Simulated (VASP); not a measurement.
A run of VASP 6.6.1 is set up as follows.

File POSCAR:

```
Ti
1.0
    0.0000000000      2.0807500000      2.0807500000
    2.0807500000      0.0000000000      2.0807500000
    2.0807500000      2.0807500000      0.0000000000
Ti
1
Direct
    0.0000000000      0.0000000000      0.0000000000
```

The input INCAR.step1:

```
  PREC = Accurate
  ENCUT = 520
  ISMEAR = 0
  SIGMA = 0.15
  LREAL = F
  LASPH = T
  NELM = 80
  NBANDS = 12
  GGA = PE
  ALGO = Normal
  EDIFF = 1E-4
  LWAVE = T
  LCHARG = F
```

The input INCAR.step2:

```
  PREC = Accurate
  ENCUT = 520
  EDIFF = 1E-6
  ISMEAR = 0
  SIGMA = 0.15
  LREAL = F
  LASPH = T
  NELM = 80
  ALGO = Normal
  ISIF = 2
  LWAVE = F
  LCHARG = F
  METAGGA = R2SCAN
  LMIXTAU = T
  NBANDS = 12
  ISTART = 1
```

File KPOINTS:

```
Automatic mesh
0
Gamma
  20 20 20
```

Potentials or basis: VASP PAW PBE potentials, release 64 (Ti_sv).

Command:

```console
$ cat potpaw_PBE.64/Ti_sv/POTCAR > POTCAR
$ cp INCAR.step1 INCAR
$ mpirun -np 1 vasp_std > vasp.out
$ cp INCAR.step2 INCAR
$ mpirun -np 1 vasp_std > vasp.out
```

(1) Predict the band gap on the k mesh.

(2) Estimate the pressure.

## Answers

(1) zero (bands 6 and 7 overlap by 1.38 eV).

(2) -3.5 GPa.

Caveat: the cell differs from its parent crystal (strain +0.025 along x and y, +0.025 along z); the cell stands under tension; the PAW data sets were made with another functional, which shifts forces and pressure a little.

Run time: the r2SCAN single point behind this needed 3.4 min of wall time on one MPI rank of Intel Xeon Platinum 8375C (Ice Lake). The host was shared with other jobs, which can slow a run.
